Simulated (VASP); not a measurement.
# AsS5 (P6/mmm) in VASP: relaxation of cell and atoms with PBE

Aim: the relaxation of cell and atoms of AsS5 with PBE.

All numbers are computed with VASP 6.6.1; they aren't measurements. Logs are shortened: lines on timing, memory, paths and dates and some standing lists are left out, and cuts for length are marked.

## Step 1: The cell of the first run

It takes space group P6/mmm (No. 191, hexagonal). The conventional cell has a = 5.743 Å, b = 5.743 Å, c = 3.825 Å, α = 90.00°, β = 90.00°, γ = 120.00°. Within 4.4 Å of As (site symmetry 6/mmm) lie 18 S at 3.32 to 3.45 Å and 2 As at 3.82 Å. Within 3.3 Å of S (site symmetry mmm) lie 8 S at 2.53 to 2.87 Å. Within 3.4 Å of S (site symmetry -6m2) lie 9 S at 2.53 to 3.32 Å and 3 As at 3.32 Å.

The cell was generated, and may not be a known phase.

## Step 2: Relaxation of cell and atoms, PBE

Input file INCAR:

```
ALGO = Normal
EDIFF = 1E-6
EDIFFG = -0.04
ENCUT = 600
GGA = PE
IBRION = 2
ISIF = 3
ISMEAR = 0
LASPH = T
LCHARG = F
LREAL = F
LWAVE = F
NELM = 100
NSW = 90
PREC = Accurate
SIGMA = 0.1
```

Input file KPOINTS:

```
k-points
0
Gamma
  6 6 4
```

Input file POSCAR:

```
AsS5
1.0
    5.7425430636      0.0000000000      0.0000000000
   -2.8712715318      4.9731881754      0.0000000000
    0.0000000000      0.0000000000      3.8245948758
As S
1 5
Direct
    0.0000000000      0.0000000000      0.0000000000
    0.5000000000      0.0000000000      0.5000000000
    0.5000000000      0.5000000000      0.5000000000
    0.0000000000      0.5000000000      0.5000000000
    0.3333333333      0.6666666667      0.0000000000
    0.6666666667      0.3333333333      0.0000000000
```

Potentials or basis: VASP PAW PBE potentials, release 64 (As, S).

Started as:

```console
$ cat potpaw_PBE.64/As/POTCAR potpaw_PBE.64/S/POTCAR > POTCAR
$ mpirun -np 1 vasp_std > vasp.out
```

OUTCAR:

```text
EDIFF = 1E-6
   EDIFFG = -0.04
   ENCUT = 600
   GGA = PE
   IBRION = 2
   ISIF = 3
   ISMEAR = 0
   LASPH = T
   LREAL = F
   NELM = 100
   NSW = 90
   PREC = Accurate

 ion  position               nearest neighbor table
   1  0.000  0.000  0.000-
   2  0.500  0.000  0.500-   5 2.53   6 2.53   5 2.53   6 2.53
   3  0.500  0.500  0.500-   5 2.53   6 2.53   5 2.53   6 2.53
   4  0.000  0.500  0.500-   5 2.53   6 2.53   5 2.53   6 2.53
   5  0.333  0.667  0.000-   2 2.53   2 2.53   4 2.53   4 2.53   3 2.53   3 2.53
   6  0.667  0.333  0.000-   2 2.53   2 2.53   4 2.53   4 2.53   3 2.53   3 2.53

  LATTYP: Found a hexagonal cell.
 ALAT       =     5.7425430636
 C/A-ratio  =     0.6660106565

  Lattice vectors:

 A1 = (   5.7425430636,   0.0000000000,   0.0000000000)
 A2 = (  -2.8712715318,   4.9731881754,   0.0000000000)
 A3 = (   0.0000000000,   0.0000000000,   3.8245948758)

Analysis of symmetry for initial positions (statically):
=====================================================================
 Subroutine PRICEL returns:
 Original cell was already a primitive cell.

 Routine SETGRP: Setting up the symmetry group for a
 hexagonal supercell.

 Subroutine GETGRP returns: Found 24 space group operations
 (whereof 24 operations were pure point group operations)
 out of a pool of 24 trial point group operations.

The static configuration has the point symmetry D_6h.

Analysis of symmetry for dynamics (positions and initial velocities):
=====================================================================
 Subroutine PRICEL returns:
 Original cell was already a primitive cell.

 Routine SETGRP: Setting up the symmetry group for a
 hexagonal supercell.

 Subroutine GETGRP returns: Found 24 space group operations
 (whereof 24 operations were pure point group operations)
 out of a pool of 24 trial point group operations.

The dynamic configuration has the point symmetry D_6h.

 Subroutine INISYM returns: Found 24 space group operations
 (whereof 24 operations are pure point group operations),
 and found     1 'primitive' translations

----------------------------------------------------------------------------------------

                                     Primitive cell

  volume of cell :     109.2256

  direct lattice vectors                    reciprocal lattice vectors
     5.742543064  0.000000000  0.000000000     0.174138877  0.100539127  0.000000000
    -2.871271532  4.973188175  0.000000000     0.000000000  0.201078255  0.000000000
     0.000000000  0.000000000  3.824594876     0.000000000  0.000000000  0.261465602

  length of vectors
     5.742543064  5.742543064  3.824594876     0.201078255  0.201078255  0.261465602

  position of ions in fractional coordinates (direct lattice)
     0.000000000  0.000000000  0.000000000
     0.500000000  0.000000000  0.500000000
     0.500000000  0.500000000  0.500000000
     0.000000000  0.500000000  0.500000000
     0.333333333  0.666666667  0.000000000
     0.666666667  0.333333333  0.000000000

  ion indices of the primitive-cell ions
   primitive index   ion index
                 1           1
                 2           2
                 3           3
                 4           4
                 5           5
                 6           6

----------------------------------------------------------------------------------------

 KPOINTS: k-points

Automatic generation of k-mesh.
 Grid dimensions read from file:
 generate k-points for:    6    6    4

 Generating k-lattice:

  Cartesian coordinates                     Fractional coordinates (reciprocal lattice)
     0.029023146  0.016756521  0.000000000     0.166666667  0.000000000  0.000000000
     0.000000000  0.033513042  0.000000000     0.000000000  0.166666667  0.000000000
     0.000000000  0.000000000  0.065366400     0.000000000  0.000000000  0.250000000

  Length of vectors
     0.033513042  0.033513042  0.065366400

  Shift w.r.t. Gamma in fractional coordinates (k-lattice)
     0.000000000  0.000000000  0.000000000

 Subroutine IBZKPT returns following result:
 ===========================================

 Found     21 irreducible k-points:

 Following reciprocal coordinates:
            Coordinates               Weight
  0.000000  0.000000  0.000000      1.000000
  0.166667  0.000000  0.000000      6.000000
  0.333333 -0.000000  0.000000      6.000000
  0.500000  0.000000  0.000000      3.000000
  0.166667  0.166667  0.000000      6.000000
  0.333333  0.166667  0.000000     12.000000
[... 13 lines left out ...]
  0.333333  0.166667  0.500000     12.000000
  0.333333  0.333333  0.500000      2.000000
   k-points           NKPTS =     21   k-points in BZ     NKDIM =     21   number of bands    NBANDS=     21
   number of dos      NEDOS =    301   number of ions     NIONS =      6
   total plane-waves  NPLWV =  73728
   dimension x,y,z NGX =    48 NGY =   48 NGZ =   32
   dimension x,y,z NGXF=    96 NGYF=   96 NGZF=   64
   ions per type =               1   5
   NGX,Y,Z   is equivalent  to a cutoff of  13.90, 13.90, 13.91 a.u.
   NGXF,Y,Z  is equivalent  to a cutoff of  27.79, 27.79, 27.82 a.u.
 SYSTEM =  unknown system
   PREC   = accura    normal or accurate (medium, high low for compatibility)
   ISTART =      0    job   : 0-new  1-cont  2-samecut
   ICHARG =      2    charge: 1-file 2-atom 10-const
   ISPIN  =      1    spin polarized calculation?
   LNONCOLLINEAR =      F non collinear calculations
   LSORBIT =      F    spin-orbit coupling
   LASPH  =      T    aspherical Exc in radial PAW
   ENCUT  =  600.0 eV  44.10 Ry    6.64 a.u.  11.47 11.47  7.64*2*pi/ulx,y,z
   NELM   =    100;   NELMIN=  2; NELMDL= -5     # of ELM steps
   EDIFF  = 0.1E-05   stopping-criterion for ELM
   LREAL  =      F    real-space projection
   EDIFFG = -.4E-01   stopping-criterion for IOM
   NSW    =     90    number of steps for IOM
   IBRION =      2    ionic relax: 0-MD 1-quasi-New 2-CG
   NFREE  =      1    steps in history (QN), initial steepest desc. (CG)
   ISIF   =      3    stress and relaxation
   ISYM   =      2    0-nonsym 1-usesym 2-fastsym
   POTIM  = 0.5000    time-step for ionic-motion
   TEBEG  =    0.0;   TEEND  =   0.0 temperature during run
   PSTRESS=    0.0 pullay stress
   NELECT =      35.0000    total number of electrons
   NUPDOWN=      -1.0000    fix difference up-down
   EMIN   =  10.00;   EMAX   =-10.00  energy-range for DOS
   EFERMI =   0.00;   METHOD = LEGACY
   ISMEAR =     0;   SIGMA  =   0.10  broadening in eV -4-tet -1-fermi 0-gaus
   EFERMI_NEDOS =   21; number of points for ismear=-14 and -15
   IALGO  =     38    algorithm
   IMIX   =      4    mixing-type and parameters
     AMIX     =   0.40;   BMIX     =  1.00
     AMIX_MAG =   1.60;   BMIX_MAG =  1.00
  volume/ion in A,a.u.               =      18.20       122.85
  Fermi-wavevector in a.u.,A,eV,Ry     =   1.120270  2.117003 17.075373  1.255005
  Thomas-Fermi vector in A             =   2.256915
   LORBIT       =      0    0 simple, 1 ext, 2 COOP (PROOUT), +10 PAW based schemes
   GGA     = PE    functional components
   LHFCALC =     F    Hartree Fock is set to
   AEXX    =    0.0000 exact exchange contribution
   IVDW    =     0    specifies the selected vdW correction
   LEPSILON=     F    determine dielectric tensor
   LRPA    =     F    only Hartree local field effects (RPA)
 conjugate gradient relaxation of ions
 non-spin polarized calculation
 Gauss-broadening in eV      SIGMA  =   0.10
  energy-cutoff  :      600.00
  volume of cell :      109.23
 maximum number of plane-waves:      3676
 NGX is ok and might be reduce to    48

--------------------------------------- Ionic step        1  -------------------------------------------

 number of electron      35.0000003 magnetization

 Free energy of the ion-electron system (eV)
  ---------------------------------------------------
  ext. energy  EPLUGINS =         0.00000000
  ---------------------------------------------------
  free energy    TOTEN  =       -18.43292233 eV

  energy without entropy =      -18.39663571  energy(sigma->0) =      -18.41477902

------------------------ aborting loop because EDIFF is reached ----------------------------------------

  FORCE on cell =-STRESS in cart. coord.  units (eV):
  Direction    XX          YY          ZZ          XY          YZ          ZX
  --------------------------------------------------------------------------------------
  -------------------------------------------------------------------------------------
  Total        1.4034139      1.4034139     -2.0216378      0.0000000     -0.0000000      0.0000000
  in kB       20.5859907     20.5859907    -29.6544132      0.0000000     -0.0000000      0.0000000
  external PRESSURE =       3.8391894 kB  Pullay stress =       0.0000000 kB
[... 185 lines left out ...]
  energy  without entropy=      -19.3155769151  energy(sigma->0) =      -19.32870959

--------------------------------------- Ionic step        6  -------------------------------------------

 number of electron      34.9999993 magnetization

 E-fermi :   4.9068     XC(G=0):  -9.8242

 val. band max:        4.8816279146   @ k =   0.3333  -0.0000   0.5000
 cond. band min:       4.9076765520   @ k =   0.0000   0.0000   0.2500
 fundamental gap:      0.0260486374
 Fermi energy:         4.9068032203

 k-point     1 :       0.0000    0.0000    0.0000
  band No.  band energies     occupation
      1     -11.8525      2.00000
      2      -9.6614      2.00000
      3      -8.3577      2.00000
      4      -8.3577      2.00000
      5      -5.4843      2.00000
      6      -3.8924      2.00000
[... 530 lines left out ...]
  energy  without entropy=      -19.2805049102  energy(sigma->0) =      -19.29647235

--------------------------------------- Ionic step        7  -------------------------------------------

 number of electron      35.0000006 magnetization

 Free energy of the ion-electron system (eV)
  ---------------------------------------------------
  ext. energy  EPLUGINS =         0.00000000
  ---------------------------------------------------
  free energy    TOTEN  =       -19.35650313 eV

  energy without entropy =      -19.32590784  energy(sigma->0) =      -19.34120548

 E-fermi :   5.4886     XC(G=0): -10.0653

 val. band max:        5.4816113293   @ k =   0.1667   0.1667   0.0000
 cond. band min:       5.5109494604   @ k =   0.3333   0.3333   0.2500
 fundamental gap:      0.0293381311
 Fermi energy:         5.4885514989

 k-point     1 :       0.0000    0.0000    0.0000
  band No.  band energies     occupation
      1     -11.7054      2.00000
      2      -9.3576      2.00000
      3      -7.9806      2.00000
      4      -7.9806      2.00000
      5      -4.9167      2.00000
      6      -3.1137      2.00000
[... 526 lines left out ...]
  FREE ENERGIE OF THE ION-ELECTRON SYSTEM (eV)
  ---------------------------------------------------
  free  energy   TOTEN  =       -19.3565031266 eV

  energy  without entropy=      -19.3259078361  energy(sigma->0) =      -19.34120548

 reached required accuracy - stopping structural energy minimisation
```

Run time: 3.5 min. Hardware: 1 thread of Intel Xeon Platinum 8488C (Sapphire Rapids), shared host; peak memory 0.28 GiB.

What came out:

```yaml
Free_energy: -19.3565 eV
Relaxed_volume: 19.44 Å³/atom
Relaxed_cell: a = 6.425 Å, b = 6.425 Å, c = 3.262 Å, α = 90.00°, β = 90.00°, γ = 120.00°
Space_group_after_relaxing_to_0.1_Å: P6/mmm (No. 191)
Energy_gained_by_relaxing: 153.9 meV/atom
Ionic_steps: 7
Pressure_after_relaxing: 0.0 GPa
Band_gap_on_the_k_mesh: zero (an odd number of electrons rules out a gap without spin polarisation)
```

The path:
| step | energy change (eV) | largest force (eV/Å) | pressure (GPa) | volume (Å³) |
| --- | --- | --- | --- | --- |
| 1 | 0.0000 | 0.0000 | 0.38 | 109.23 |
| 2 | -0.0663 | 0.0000 | 0.55 | 109.89 |
| 3 | -0.4306 | 0.0000 | 0.46 | 111.55 |
| 4 | -0.8921 | 0.0000 | 2.28 | 113.28 |
| 5 | -0.9089 | 0.0000 | 1.64 | 113.18 |
| 6 | -0.8795 | 0.0000 | -2.35 | 122.78 |
| 7 | -0.9236 | 0.0000 | 0.02 | 116.62 |

Final structure:
```
As S
1.0
     6.42529    0.00000    0.00000
    -3.21265    5.56447    0.00000
     0.00000    0.00000    3.26172
As S
1 5
Direct
  0.00000 0.00000 0.00000
  0.50000 0.00000 0.50000
  0.50000 0.50000 0.50000
  0.00000 0.50000 0.50000
  0.33333 0.66667 0.00000
  0.66667 0.33333 0.00000
```

Levels at points of the mesh, in eV from the Fermi level:
| k point | band 15 | band 16 | band 17 | band 18 | band 19 | band 20 | band 21 |
| --- | --- | --- | --- | --- | --- | --- | --- |
| (0.00, 0.00, 0.00) | -1.31 | -1.31 | -1.24 | -0.89 | 0.95 | 0.95 | 2.80 |
| (0.50, 0.00, 0.00) | -1.32 | -1.09 | -0.57 | 0.50 | 0.68 | 1.19 | 1.70 |
| (0.00, 0.00, 0.50) | -1.51 | -0.98 | -0.93 | -0.93 | -0.28 | 0.18 | 0.18 |
| (0.50, 0.00, 0.50) | -2.06 | -1.00 | -0.61 | -0.17 | -0.10 | 1.14 | 1.32 |

Caveat: the k points lie up to 0.48 Å⁻¹ apart in the final cell, too coarse for converged energies and pressures of a metal; an odd number of electrons without spin polarisation forces a metal; a magnetic or distorted state may lie lower.

The gap in the log of VASP goes by the Fermi energy; the results here count the filled bands.